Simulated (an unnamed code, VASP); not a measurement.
## Cr2AsSe: VASP beside the unnamed code

File INCAR:

```
PREC     = Accurate       # precision mode
ENCUT    = 600            # plane-wave cutoff, eV
EDIFF    = 1E-6           # SCF threshold, eV
ISMEAR   = 0              # smearing method
SIGMA    = 0.1            # smearing width, eV
LREAL    = False          # projectors in reciprocal space
LASPH    = True           # aspherical terms in the spheres
NELM     = 60             # most SCF steps
ALGO     = Normal         # electronic algorithm
ISIF     = 3              # what is computed and relaxed
LWAVE    = False          # write WAVECAR
LCHARG   = False          # write CHGCAR
GGA      = PE             # functional
IBRION   = 2              # ionic algorithm
NSW      = 80             # ionic steps
EDIFFG   = -0.01          # ionic threshold
```

File KPOINTS:

```
Automatic mesh
0
Gamma
  12 12 8
```

POSCAR

```
Cr2AsSe
1.0
    3.7661587154      0.0000000000      0.0000000000
   -1.8830793577      3.2615891222      0.0000000000
    0.0000000000      0.0000000000      6.2344450000
Cr As Se
2 1 1
Direct
    0.0000000000      0.0000000000      0.7420030000
    0.0000000000      0.0000000000      0.2579970000
    0.6666666667      0.3333333333      0.5000000000
    0.3333333333      0.6666666667      0.0000000000
```

Input for the unnamed code:

```yaml
crystal:
  lattice:
    - [3.7661587154, 0.0, 0.0]
    - [-1.8830793577, 3.2615891222, 0.0]
    - [0.0, 0.0, 6.234445]
  atoms:
    - { symbol: Cr, position: [0.0, 0.0, 0.742003] }
    - { symbol: Cr, position: [0.0, 0.0, 0.257997] }
    - { symbol: As, position: [0.6666666667, 0.3333333333, 0.5] }
    - { symbol: Se, position: [0.3333333333, 0.6666666667, 0.0] }
basis:
  ecutwfc: 420
kpoints:
  mp_grid: { grid: [12, 12, 8] }
hamiltonian:
  xc: pbe
scf:
  occupations: { method: gaussian, width: 0.1 }
  lower_state_search: "off"
output:
  forces: true
  stress: true
  eigenvalues: true
relax:
  adjacent_minimum: "off"
  f_tol: 0.01
  max_steps: 60
  cell: { stress_tol: 0.05 }
```

Alike in both runs: task relaxation of cell and atoms; functional PBE; k mesh 12 × 12 × 8; occupations gaussian, width 0.1 eV; no spin polarisation.

```csv
,VASP,unnamed code
version,VASP 6.6.1,unnamed code
potentials or method,"VASP PAW PBE potentials, release 64 (Cr_pv, As, Se), cutoff 600 eV","scalar-relativistic, plane waves, PAW"
valence electrons in the cell,35,59
```

|  | VASP | unnamed code | unnamed code less VASP |
| --- | --- | --- | --- |
| gap on the k mesh at the Fermi level, each at its own relaxed structure (eV) | none | none | - |
| relaxed volume (Å³/atom) | 14.61 | 14.60 | -0.014 |
| relaxed length of the cell vector where the two differ most in proportion (Å) | 3.302 | 3.301 | -0.0014 |

A gap of «none» marks a metal or a gap that the smearing closes. VASP's potentials hold 35 valence electrons a cell and the unnamed code's 59, so a difference there can come from the potentials and not from the codes.

Noted on VASP's run: the volume moved by over 15 %.

Cost of the runs:

|  | VASP | unnamed code |
| --- | --- | --- |
| wall time | not given | 148 s |
| run on | 1 core | 1 thread |
| processor | AMD EPYC 9R45 (Zen 5) | AMD EPYC 7B13 (Zen 3) |
| launch command | `mpirun -np 1 vasp_std > vasp.out` | `dft run input.yaml --threads 1 --pin off --max-ram 2560MiB --backend cpu --events-out ev --progress --plain --runs-dir out` |

Each run was timed once on a shared host, so it is rough. The unnamed code's time covers its whole relaxation, of 8 steps. The unnamed code was a development build.
